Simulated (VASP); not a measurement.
# Si7ClO15 (a cell with a defect) in VASP: further runs, part 2 of 2

VASP 6.6.1. Earlier steps stand in the parts before.

### Step 3. Single point, PBE, collinear spin

The input, INCAR:

```
ALGO = Normal
EDIFF = 1E-6
ENCUT = 520
GGA = PE
GGA_COMPAT = F
ISIF = 2
ISMEAR = -1
ISPIN = 2
LASPH = T
LCHARG = F
LORBIT = 11
LREAL = F
LWAVE = F
MAGMOM = 0 0 0 0 0 0 0 0.01 0.01 0.11 0.01 0.01 0.01 0.64 0.11 0.63 0.06 0 0.64 0.01 0.01 0.01 0.18
NBANDS = 84
NELM = 200
NUPDOWN = 3.0
PREC = Accurate
SIGMA = 0.01
```

The input, KPOINTS:

```
k-points
0
Gamma
  1 1 1
```

The input, POSCAR:

```
Si7ClO15
1.0
    0.0000000000      5.0813926894      7.0944098913
    5.0813926894      0.0000000000      7.0944098913
    5.0813926894      5.0813926894      0.0000000000
Si O Cl
7 15 1
Direct
    0.2510965966      0.2480163499      0.4472666611
    0.7433144486      0.7477256009      0.9506932074
    0.0614408427      0.6787182269      0.1349708691
    0.5877980701      0.1646873079      0.6063943000
    0.4201312958      0.8273004430      0.3681695065
    0.9350940368      0.3148098758      0.8792281032
    0.0065915935     -0.0042740182      0.2980860699
    0.1016506771      0.2296143126      0.6693156335
    0.5659270011      0.7477968991      0.1495183808
    0.9680175925      0.8492554412      0.2663155593
    0.4234493645      0.2539066683      0.4743922180
    0.8941234799      0.7622952196      1.0086774402
    0.2064913701      0.8547117051      0.4043466485
    0.7431277933      0.2968324353      0.9470494890
    0.0415097193      0.1466514096      0.0839061327
    0.5373128026      0.6718213691      0.5667931889
    0.3727866032      0.0489738763      0.3454615949
    0.8785541277      0.5396152693      0.8585734848
    0.2647808889      0.6755569904      0.9880354927
    0.7978916767      0.1395364756      0.4575804852
    0.1111226446      0.4587825669      0.2884718073
    0.6297501405      0.9532826440      0.7705085105
    0.4551313062      0.3983420391      0.7554699555
```

Potentials or basis: VASP PAW PBE potentials, release 64 (Si, O, Cl).

Launch:

```bash
$ cat potpaw_PBE.64/Si/POTCAR potpaw_PBE.64/O/POTCAR potpaw_PBE.64/Cl/POTCAR > POTCAR
$ mpirun -np 1 vasp_gam > vasp.out
```

OUTCAR:

```text
EDIFF = 1E-6
   ENCUT = 520
   GGA = PE
   ISIF = 2
   ISMEAR = -1
   ISPIN = 2
   LASPH = T
   LORBIT = 11
   LREAL = F
   NELM = 200
   NUPDOWN = 3.0
   PREC = Accurate

 ion  position               nearest neighbor table
   1  0.251  0.248  0.447-   8 1.62  21 1.62  17 1.63  11 1.63   4 3.12   3 3.13   5 3.14   6 3.15

   2  0.743  0.748  0.951-   9 1.62  12 1.62  18 1.63  22 1.63   5 3.10   6 3.14
   3  0.061  0.679  0.135-  12 1.62  21 1.62  19 1.64  10 1.64   7 3.12   1 3.13
   4  0.588  0.165  0.606-  11 1.61  22 1.61  20 1.61  23 2.07   7 3.06   1 3.12
   5  0.420  0.827  0.368-   9 1.63  13 1.63  17 1.64  16 1.64   7 3.05   2 3.10   1 3.14
   6  0.935  0.315  0.879-   8 1.62  18 1.63  14 1.64  15 1.65   7 3.09   2 3.14   1 3.15
   7  0.007  0.996  0.298-  13 1.62  20 1.63  15 1.63  10 1.63   5 3.05   4 3.06   6 3.09   3 3.12

   8  0.102  0.230  0.669-   1 1.62   6 1.62
   9  0.566  0.748  0.150-   2 1.62   5 1.63
  10  0.968  0.849  0.266-   7 1.63   3 1.64
  11  0.423  0.254  0.474-   4 1.61   1 1.63
  12  0.894  0.762  0.009-   3 1.62   2 1.62
  13  0.206  0.855  0.404-   7 1.62   5 1.63
  14  0.743  0.297  0.947-   6 1.64
  15  0.042  0.147  0.084-   7 1.63   6 1.65
  16  0.537  0.672  0.567-   5 1.64
  17  0.373  0.049  0.345-   1 1.63   5 1.64
  18  0.879  0.540  0.859-   2 1.63   6 1.63
  19  0.265  0.676  0.988-   3 1.64
  20  0.798  0.140  0.458-   4 1.61   7 1.63
  21  0.111  0.459  0.288-   1 1.62   3 1.62
  22  0.630  0.953  0.771-   4 1.61   2 1.63
  23  0.455  0.398  0.755-   4 2.07

  LATTYP: Found a body centered tetragonal cell.
 ALAT       =     7.1861744571
 C/A-ratio  =     1.9744608021

  Lattice vectors:

 A1 = (  -5.0813926894,   0.0000000000,   7.0944098913)
 A2 = (   5.0813926894,   0.0000000000,   7.0944098913)
 A3 = (   0.0000000000,   5.0813926894,  -7.0944098913)

Analysis of symmetry for initial positions (statically):
=====================================================================
 Subroutine PRICEL returns:
 Original cell was already a primitive cell.

 Routine SETGRP: Setting up the symmetry group for a
 body centered tetragonal supercell.

 Subroutine GETGRP returns: Found  1 space group operations
 (whereof  1 operations were pure point group operations)
 out of a pool of 16 trial point group operations.

The static configuration has the point symmetry C_1 .

Analysis of symmetry for dynamics (positions and initial velocities):
=====================================================================
 Subroutine PRICEL returns:
 Original cell was already a primitive cell.

 Routine SETGRP: Setting up the symmetry group for a
 body centered tetragonal supercell.

 Subroutine GETGRP returns: Found  1 space group operations
 (whereof  1 operations were pure point group operations)
 out of a pool of 16 trial point group operations.

The dynamic configuration has the point symmetry C_1 .

Analysis of structural, dynamic, and magnetic symmetry:
=====================================================================
 Subroutine PRICEL returns:
 Original cell was already a primitive cell.

 Routine SETGRP: Setting up the symmetry group for a
 body centered tetragonal supercell.

 Subroutine GETGRP returns: Found  1 space group operations
[... 130 lines left out ...]
   TEBEG  =    0.0;   TEEND  =   0.0 temperature during run
   PSTRESS=    0.0 pullay stress
   NELECT =     125.0000    total number of electrons
   NUPDOWN=       3.0000    fix difference up-down
   EMIN   =  10.00;   EMAX   =-10.00  energy-range for DOS
   EFERMI =   0.00;   METHOD = LEGACY
   ISMEAR =    -1;   SIGMA  =   0.01  broadening in eV -4-tet -1-fermi 0-gaus
   EFERMI_NEDOS =   21; number of points for ismear=-14 and -15
   IALGO  =     38    algorithm
   IMIX   =      4    mixing-type and parameters
     AMIX     =   0.40;   BMIX     =  1.00
     AMIX_MAG =   1.60;   BMIX_MAG =  1.00
  volume/ion in A,a.u.               =      15.93       107.49
  Fermi-wavevector in a.u.,A,eV,Ry     =   1.143951  2.161755 17.804921  1.308625
  Thomas-Fermi vector in A             =   2.280645
   LORBIT       =     11    0 simple, 1 ext, 2 COOP (PROOUT), +10 PAW based schemes
   GGA     = PE    functional components
   LHFCALC =     F    Hartree Fock is set to
   AEXX    =    0.0000 exact exchange contribution
   IVDW    =     0    specifies the selected vdW correction
   LEPSILON=     F    determine dielectric tensor
   LRPA    =     F    only Hartree local field effects (RPA)
 spin polarized calculation
  energy-cutoff  :      520.00
  volume of cell :      366.36
 maximum number of plane-waves:      4932
 NGX is ok and might be reduce to    70

 number of electron     125.0000000 magnetization       3.0000032

 Free energy of the ion-electron system (eV)
  ---------------------------------------------------
  ext. energy  EPLUGINS =         0.00000000
  ---------------------------------------------------
  free energy    TOTEN  =      -166.41155386 eV

  energy without entropy =     -166.41155386  energy(sigma->0) =     -166.41155386

 E-fermi :   0.2165     XC(G=0):  -8.1084

 val. band max:       -0.0706525810   @ k =   0.0000   0.0000   0.0000
 cond. band min:       0.5981800220   @ k =   0.0000   0.0000   0.0000
 fundamental gap:      0.6688326030
 Fermi energy:        -0.2194811577

 spin component 1

 k-point     1 :       0.0000    0.0000    0.0000
  band No.  band energies     occupation
      1     -19.9845      1.00000
      2     -19.3244      1.00000
      3     -19.1804      1.00000
      4     -19.1300      1.00000
      5     -19.1110      1.00000
      6     -19.0203      1.00000
[... 66 lines left out ...]
     73       8.5640      0.00000
     74       8.6170      0.00000
 Fermi energy:         0.2165393990

 spin component 2

 k-point     1 :       0.0000    0.0000    0.0000
  band No.  band energies     occupation
      1     -19.9142      1.00000
      2     -19.2475      1.00000
      3     -19.1526      1.00000
      4     -19.0699      1.00000
      5     -18.9800      1.00000
      6     -18.9166      1.00000
[... 66 lines left out ...]
     73       8.6778      0.00000
     74       8.7246      0.00000
 [bands above 74 left out]

------------------------ aborting loop because EDIFF is reached ----------------------------------------

  FORCE on cell =-STRESS in cart. coord.  units (eV):
  Direction    XX          YY          ZZ          XY          YZ          ZX
  --------------------------------------------------------------------------------------
  -------------------------------------------------------------------------------------
  Total        2.6291302      1.6330199      0.3201179      0.4960287      0.5386224     -1.6442208
  in kB       11.4976977      7.1415137      1.3999377      2.1692298      2.3555004     -7.1904975
  external PRESSURE =       6.6797164 kB  Pullay stress =       0.0000000 kB

 VOLUME and BASIS-vectors are now :
 -----------------------------------------------------------------------------
  energy-cutoff  :      520.00
  volume of cell :      366.36
      direct lattice vectors                 reciprocal lattice vectors
     0.000000000  5.081392689  7.094409891    -0.098398221  0.098398221  0.070478025
     5.081392689  0.000000000  7.094409891     0.098398221 -0.098398221  0.070478025
     5.081392689  5.081392689  0.000000000     0.098398221  0.098398221 -0.070478025

 POSITION                                       TOTAL-FORCE (eV/Angst)
 -----------------------------------------------------------------------------------
      3.53301      3.54866      3.54091         0.018155     -0.041131     -0.000401
      8.63033      8.60792     10.57805        -0.033932     -0.010676     -0.011862
      4.13467      0.99805      5.25099        -0.027151     -0.047081     -0.027519
      3.91817      6.06816      5.33844         0.131695     -0.025374      0.039859
      6.07465      4.00567      8.84979        -0.033453     -0.095501     -0.012114
      6.06738      9.21928      8.86733        -0.035135      0.010820      0.042437
[... 15 lines left out ...]
      8.75926      7.11526     11.23068        -0.026154      0.015830     -0.021668
      5.86297      6.15154      6.05489        -0.041819      0.016500      0.006170
 -----------------------------------------------------------------------------------
    total drift:                               -0.001327      0.000092      0.001394

  FREE ENERGIE OF THE ION-ELECTRON SYSTEM (eV)
  ---------------------------------------------------
  free  energy   TOTEN  =      -166.4115538567 eV

  energy  without entropy=     -166.4115538567  energy(sigma->0) =     -166.41155386

 total charge

# of ion       s       p       d       tot
------------------------------------------
    1        0.636   0.979   0.000   1.615
    2        0.634   0.975   0.000   1.609
    3        0.649   0.989   0.000   1.639
    4        0.645   0.958   0.000   1.602
    5        0.650   0.983   0.000   1.633
    6        0.648   0.980   0.000   1.627
[... 15 lines left out ...]
   22        1.546   3.689   0.000   5.235
   23        1.612   3.486   0.000   5.098
--------------------------------------------------
tot         29.486  64.407   0.000  93.892

 magnetization (x)

# of ion       s       p       d       tot
------------------------------------------
    1       -0.000  -0.001   0.000  -0.001
    2       -0.000  -0.000   0.000  -0.001
    3       -0.004  -0.009   0.000  -0.013
    4        0.003   0.003   0.000   0.005
    5       -0.004  -0.006   0.000  -0.009
    6       -0.005  -0.008   0.000  -0.013
[... 15 lines left out ...]
   22        0.000   0.014   0.000   0.015
   23        0.014   0.181   0.000   0.195
--------------------------------------------------
tot          0.036   2.373   0.000   2.409
```

Wall time 3.8 min (1 thread of Intel Xeon 8481C, shared host); peak memory 0.77 GiB.

Results:

| Item | Value |
| --- | --- |
| Free energy | -166.4116 eV |
| Pressure | 0.7 GPa |
| Largest force | 0.140 eV/Å |
| Net moment | 3.00 μB per cell |
| Site moments | Si -0.00, -0.01, +0.01 (each value once); O +0.01, +0.10, +0.63, +0.11, +0.62, +0.06, +0.00, +0.64 (each value once); Cl +0.20 μB |
| Valence electrons inside the program's atomic spheres | Si 1.61, 1.64, 1.60, 1.63, 1.62 (each value once); O 5.24, 5.20, 5.23, 4.90, 4.91, 5.22 (each value once); Cl 5.10 |

Forces on the atoms (eV/Å):
```
Si   0.018 -0.041  0.000
Si  -0.034 -0.011 -0.012
Si  -0.027 -0.047 -0.028
Si   0.132 -0.025  0.040
Si  -0.033 -0.096 -0.012
Si  -0.035  0.011  0.042
Si  -0.034 -0.002 -0.003
O    0.014 -0.009  0.004
O    0.039  0.024  0.003
O    0.068  0.015  0.051
O   -0.033 -0.010 -0.010
O   -0.012  0.026 -0.005
O   -0.001  0.023  0.029
O    0.014 -0.034 -0.048
O    0.009  0.006 -0.027
O    0.012  0.099 -0.027
O    0.009  0.002  0.001
O    0.032 -0.003  0.009
O   -0.051 -0.009  0.042
O   -0.018 -0.002 -0.025
O    0.000  0.051 -0.011
O   -0.026  0.016 -0.022
Cl  -0.042  0.017  0.006
```

Caveat: the k points lie up to 0.98 Å⁻¹ apart, too coarse for converged energies, forces and pressures; the total moment is fixed, so each spin has its own Fermi level and the state may be an excited one.
